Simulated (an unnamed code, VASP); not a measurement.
## Two plane-wave programs on AlN

```xyz
4
Lattice="3.1051 0.0000 0.0000 -1.5525 2.6891 0.0000 0.0000 0.0000 4.9681" Properties=species:S:1:pos:R:3 pbc="T T T"
Al    0.0000    1.7927   -0.0002
Al    1.5525    0.8964    2.4839
N     0.0000    1.7927    1.8980
N     1.5525    0.8964    4.3821
```

Alike in both runs: functional HSE06; k mesh 6 × 6 × 4; no spin polarisation.

The unnamed code relaxed the structure, and its values are those at the end. VASP's run is a single point on that final structure, the one shown.

```csv
,VASP,unnamed code
version,VASP 6.6.1,unnamed code
potentials or method,"VASP PAW PBE potentials, release 64 (Al, N)","scalar-relativistic, plane waves, PAW"
plane-wave cutoff (eV),520,420
occupations,"gaussian, width 0.01 eV",fixed
valence electrons in the cell,16,16
```

The unnamed code gave:

```
gap on the k mesh at the Fermi level (eV) : 5.62
least direct gap on the mesh (eV)         : 5.62
pressure (GPa)                            : 0.0
```

Problem. What did VASP give for the same quantities?

Solution. gap on the k mesh at the Fermi level (eV): 5.61; least direct gap on the mesh (eV): 5.61; pressure (GPa): -0.1.

Run times:

- unnamed code: 23 s of wall time on 8 threads of an AMD EPYC 7R13 (Zen 3), started by `dft run input.yaml --threads 8 --pin off --max-ram 16384MiB --backend cpu --events-out ev --progress --plain --runs-dir out`.

Each time is that of a single run on a host shared with other jobs, which can slow it. The unnamed code's time covers its whole relaxation, of 6 steps. The unnamed code was a development build. These times show the scale of the cost.
